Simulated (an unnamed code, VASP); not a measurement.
## One calculation of GeSb4Te7, two programs

File INCAR:

```
SYSTEM = GeSb4Te7
  PREC = Accurate
  ENCUT = 500
  EDIFF = 1E-7
  ISMEAR = 0
  SIGMA = 0.05
  LREAL = .False.
  LASPH = .True.
  NELM = 120
  ALGO = Normal
  ISIF = 3
  LWAVE = .False.
  LCHARG = .False.
  GGA = PE
  IBRION = 2
  NSW = 80
  EDIFFG = -0.01
  GGA_COMPAT = .False.
  NELMIN = 4
  KPAR = 4
```

KPOINTS

```
Automatic mesh
0
Gamma
  10 10 2
  0 0 0
```

Contents of POSCAR:

```
GeSb4Te7
1.0
    4.2893002584      0.0000000000      0.0000000000
   -2.1446501292      3.7146429882      0.0000000000
    0.0000000000      0.0000000000     24.6377784500
Ge Sb Te
1 4 7
Direct
    0.0000000000      0.0000000000      0.5000000000
    0.6666666700      0.3333333300      0.9188986200
    0.3333333300      0.6666666700      0.3497515000
    0.3333333300      0.6666666700      0.0811013800
    0.6666666700      0.3333333300      0.6502485000
    0.3333333300      0.6666666700      0.8497318700
    0.6666666700      0.3333333300      0.1502681300
    0.0000000000      0.0000000000      0.7189782900
    0.6666666700      0.3333333300      0.4313943000
    0.3333333300      0.6666666700      0.5686057000
    0.0000000000      0.0000000000      0.0000000000
    0.0000000000      0.0000000000      0.2810217100
```

Input for the unnamed code:

```yaml
crystal:
  lattice:
    - [4.2893002584, 0.0, 0.0]
    - [-2.1446501292, 3.7146429882, 0.0]
    - [0.0, 0.0, 24.63777845]
  atoms:
    - { symbol: Ge, position: [0.0, 0.0, 0.5] }
    - { symbol: Sb, position: [0.66666667, 0.33333333, 0.91889862] }
    - { symbol: Sb, position: [0.33333333, 0.66666667, 0.3497515] }
    - { symbol: Sb, position: [0.33333333, 0.66666667, 0.08110138] }
    - { symbol: Sb, position: [0.66666667, 0.33333333, 0.6502485] }
    - { symbol: Te, position: [0.33333333, 0.66666667, 0.84973187] }
    - { symbol: Te, position: [0.66666667, 0.33333333, 0.15026813] }
    - { symbol: Te, position: [0.0, 0.0, 0.71897829] }
    - { symbol: Te, position: [0.66666667, 0.33333333, 0.4313943] }
    - { symbol: Te, position: [0.33333333, 0.66666667, 0.5686057] }
    - { symbol: Te, position: [0.0, 0.0, 0.0] }
    - { symbol: Te, position: [0.0, 0.0, 0.28102171] }
basis:
  ecutwfc: 420
  ecutrho_ratio: 4
kpoints:
  mp_grid: { grid: [10, 10, 2] }
hamiltonian:
  xc: pbe
scf:
  occupations: { method: gaussian, width: 0.05 }
output:
  forces: true
  stress: true
  eigenvalues: true
relax:
  f_tol: 0.01
  max_steps: 60
  cell: { stress_tol: 0.04 }
```

Alike in both runs: task relaxation of cell and atoms; functional PBE; k mesh 10 × 10 × 2; occupations gaussian, width 0.05 eV; no spin polarisation.

|  | VASP | unnamed code |
| --- | --- | --- |
| version | VASP 6.6.1 | unnamed code |
| potentials or method | VASP PAW PBE potentials, release 64 (Ge_d, Sb, Te) | scalar-relativistic, plane waves, PAW |
| plane-wave cutoff (eV) | 500 | 420 |
| valence electrons in the cell | 76 | 186 |

```tsv
	VASP	unnamed code	unnamed code less VASP
gap on the k mesh at the Fermi level, each at its own relaxed structure (eV)	0.38	0.37	-0.013
relaxed volume (Å³/atom)	33.19	33.09	-0.094
relaxed length of the cell vector where the two differ most in proportion (Å)	24.652	24.576	-0.0764
```

VASP's potentials hold 76 valence electrons a cell and the unnamed code's 186, so a difference there can come from the potentials and not from the codes.

Spin-orbit coupling is off throughout.

Time and hardware:

|  | unnamed code | VASP |
| --- | --- | --- |
| wall time | 93 s | not given |
| run on | 4 threads | 4 cores (one MPI rank each) |
| processor | Intel Xeon 6975P-C (Granite Rapids) | virtual AMD Turin |
| launch command | `dft run input.yaml --threads 4 --pin off --max-ram 10240MiB --backend cpu --events-out ev --progress --plain --runs-dir out` | `mpirun -np 4 vasp_std > vasp.out` |

Each run was timed once on a host shared with other jobs, which can slow it. The unnamed code's time covers its whole relaxation, of 7 steps. The unnamed code was a development build. These times show the scale of the cost.
